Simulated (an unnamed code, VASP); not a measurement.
**One calculation of GaN, two programs**

POSCAR

```
GaN
1.0
    0.0000000000      2.2535006075      2.2535006075
    2.2535006075      0.0000000000      2.2535006075
    2.2535006075      2.2535006075      0.0000000000
Ga N
1 1
Direct
    0.0000000000      0.0000000000      0.0000000000
    0.2500000000      0.2500000000      0.2500000000
```

Contents of INCAR.step1:

```
SYSTEM = GaN
PREC = Accurate
ENCUT = 520
EDIFF = 1E-5
ISMEAR = -1
SIGMA = 0.05
LREAL = .False.
LASPH = .True.
NELM = 60
ALGO = Normal
ISIF = 2
LWAVE = .True.
NBANDS = 16
GGA = PE
```

Contents of INCAR.step2:

```
SYSTEM = GaN
PREC = Accurate
ENCUT = 520
EDIFF = 1E-6
ISMEAR = -1
SIGMA = 0.05
LREAL = .False.
LASPH = .True.
NELM = 60
ALGO = Normal
ISIF = 2
LWAVE = .False.
LCHARG = .True.
GGA = B3
LHFCALC = .True.
AEXX = 0.2
AGGAX = 0.72
AGGAC = 0.81
ALDAC = 0.19
PRECFOCK = Normal
LELF = .True.
LVHAR = .True.
NBANDS = 16
ISTART = 1
```

The input KPOINTS:

```
regular mesh
0
Gamma
  5 5 5
  0 0 0
```

input.yaml

```yaml
crystal:
  lattice:
    - [0.0, 2.2535006075, 2.2535006075]
    - [2.2535006075, 0.0, 2.2535006075]
    - [2.2535006075, 2.2535006075, 0.0]
  atoms:
    - { symbol: Ga, position: [0.0, 0.0, 0.0] }
    - { symbol: "N", position: [0.25, 0.25, 0.25] }
hamiltonian:
  xc: b3lyp
  pseudopotentials: { kind: paw }
kpoints:
  mp_grid: { grid: [5, 5, 5] }
  band_path:
    path:
      - [[0.0, 0.0, 0.0], [0.5, 0.0, 0.5], [0.5, 0.25, 0.75], [0.375, 0.375, 0.75], [0.0, 0.0, 0.0], [0.5, 0.5, 0.5], [0.625, 0.25, 0.625], [0.5, 0.25, 0.75], [0.5, 0.5, 0.5], [0.375, 0.375, 0.75]]
      - [[0.625, 0.25, 0.625], [0.5, 0.0, 0.5]]
    npoints: 4
scf:
  occupations: { method: fermi_dirac, width: 0.05 }
  n_extra_bands: 6
output:
  forces: true
  stress: true
  eigenvalues: true
  fatbands: false
```

Alike in both runs: functional B3LYP; k mesh 5 × 5 × 5; occupations fermi-dirac, width 0.05 eV; no spin polarisation.

|  | VASP | unnamed code |
| --- | --- | --- |
| version | VASP 6.6.1 | unnamed code |
| potentials or method | VASP PAW PBE potentials, release 64 (Ga_d, N) | unnamed-code PAW |
| plane-wave cutoff (eV) | 520 | 420 |
| valence electrons in the cell | 18 | 18 |
| task | single point | band structure |

|  | VASP | unnamed code | unnamed code less VASP |
| --- | --- | --- | --- |
| gap on the k mesh at the Fermi level (eV) | 3.43 | 3.40 | -0.026 |
| least direct gap on the mesh (eV) | 3.43 | 3.40 | -0.026 |
| pressure (GPa) | 5.2 | 4.0 | -1.28 |

VASP's potentials were made for PBE, not for B3LYP. With one functional, cell and mesh, what is left measures potentials, basis and numerics.

The k mesh is coarse, so the values compare programs but aren't converged.

Cost of the runs:

- unnamed code: 278 s of wall time on 2 threads of an Intel Xeon at 2.5 GHz (Skylake/Cascade Lake), started by `dft run input.yaml --threads 2 --pin off --max-ram 5632MiB --backend cpu --events-out ev --progress --plain --runs-dir out`.

Each time is that of a single run on a shared host, so it is rough. A time includes anything else that the run computed. The unnamed code was a development build. These times show the scale of the cost.
